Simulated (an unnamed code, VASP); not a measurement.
VSe2: VASP beside the unnamed code

```
V Se
1.0
     3.36000    0.00000    0.00000
    -1.68000    2.90985    0.00000
     0.00000    0.00000   15.00000
V Se
1 2
Direct
  0.00000 0.00000 0.00000
  0.33333 0.66667 0.10500
  0.66667 0.33333 0.89500
```

Alike in both runs: task single point; functional PBE; k mesh 9 × 9 × 1; collinear spin.

|  | VASP | unnamed code |
| --- | --- | --- |
| version | VASP 6.6.1 | unnamed-code development build |
| potentials or method | VASP PAW PBE potentials, release 64 (V_sv, Se), cutoff 400 eV | scalar-relativistic |
| occupations | fermi-dirac, width 0.1 eV | fermi-dirac |

The unnamed code gave:

* net moment per atom (μB): 0.20
* size of the moment on the site where the two differ most (μB): 0.61

Task: What did VASP give for the same quantities?

Result: net moment per atom (μB): 0.20; size of the moment on the site where the two differ most (μB): 0.65.

Site moments also hang on the region over which each program counts them.
